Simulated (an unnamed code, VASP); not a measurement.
**Ba3Co in VASP and in the unnamed code**

The input INCAR:

```
PREC = Accurate
ENCUT = 600
EDIFF = 1E-6
ISMEAR = 0
SIGMA = 0.1
LREAL = F
LASPH = T
NELM = 150
ALGO = Normal
ISIF = 3
LWAVE = F
LCHARG = F
ISPIN = 2
MAGMOM = -0.16 -0.16 -0.16 0.5
LORBIT = 11
LMAXMIX = 4
GGA = PE
IBRION = 2
NSW = 90
EDIFFG = -0.04
```

File KPOINTS:

```
Automatic mesh
0
Gamma
  4 4 4
```

Contents of POSCAR:

```
Ba3Co
1.0
    4.9354962006      0.0000000000      0.0000000000
    0.0000000000      4.9354962006      0.0000000000
    0.0000000000      0.0000000000      4.9354962006
Ba Co
3 1
Direct
    0.0000000000      0.5000000000      0.5000000000
    0.5000000000      0.0000000000      0.5000000000
    0.5000000000      0.5000000000      0.0000000000
    0.0000000000      0.0000000000      0.0000000000
```

Input for the unnamed code:

```yaml
crystal:
  lattice:
    - [4.9354962006, 0.0, 0.0]
    - [0.0, 4.9354962006, 0.0]
    - [0.0, 0.0, 4.9354962006]
  atoms:
    - { symbol: Ba, position: [0.0, 0.5, 0.5], spin: -0.16 }
    - { symbol: Ba, position: [0.5, 0.0, 0.5], spin: -0.16 }
    - { symbol: Ba, position: [0.5, 0.5, 0.0], spin: -0.16 }
    - { symbol: Co, position: [0.0, 0.0, 0.0], spin: 0.5 }
basis:
  ecutwfc: 420
kpoints:
  mp_grid: { grid: [4, 4, 4] }
hamiltonian:
  xc: pbe
scf:
  occupations: { method: gaussian, width: 0.1 }
  lower_state_search: "off"
output:
  forces: true
  stress: true
  eigenvalues: true
  populations: true
magnetization:
  spin_polarized: true
relax:
  adjacent_minimum: "off"
  f_tol: 0.04
  max_steps: 70
  cell: { stress_tol: 0.4 }
```

Alike in both runs: task relaxation of cell and atoms; functional PBE; k mesh 4 × 4 × 4; occupations gaussian, width 0.1 eV; collinear spin.

```csv
,VASP,unnamed code
version,VASP 6.6.1,unnamed code
potentials or method,"VASP PAW PBE potentials, release 64 (Ba_sv, Co)","scalar-relativistic, plane waves, PAW"
plane-wave cutoff (eV),600,420
valence electrons in the cell,39,47
```

The unnamed code gave:

* gap on the k mesh at the Fermi level, each at its own relaxed structure (eV): none
* net moment per atom (μB): 0.21
* size of the moment on the site where the two differ most (μB): 1.80
* relaxed volume (Å³/atom): 41.72
* relaxed length of the cell vector where the two differ most in proportion (Å): 5.505

Estimate VASP's values.

gap on the k mesh at the Fermi level, each at its own relaxed structure (eV): none; net moment per atom (μB): 0.00; size of the moment on the site where the two differ most (μB): 0.00; relaxed volume (Å³/atom): 40.00; relaxed length of the cell vector where the two differ most in proportion (Å): 5.429.

The net moments are unlike, so the other rows may belong to different states. Site moments also hang on the region over which each program counts them. A gap of «none» marks a metal or a gap that the smearing closes. VASP's potentials hold 39 valence electrons a cell and the unnamed code's 47, so a difference there can come from the potentials and not from the codes.

Neither program's run includes spin-orbit coupling. Noted on VASP's run: the volume moved by over 15 %.

Time and hardware:

- unnamed code: 94 s of wall time on 1 thread of an Arm Neoverse V1, started by `dft run input.yaml --threads 1 --pin off --max-ram 2560MiB --backend cpu --events-out ev --progress --plain --runs-dir out`.

Each run was timed once on a host shared with other jobs, which can slow it. The unnamed code's time covers its whole relaxation, of 7 steps. The unnamed code was a development build. These times show the scale of the cost.
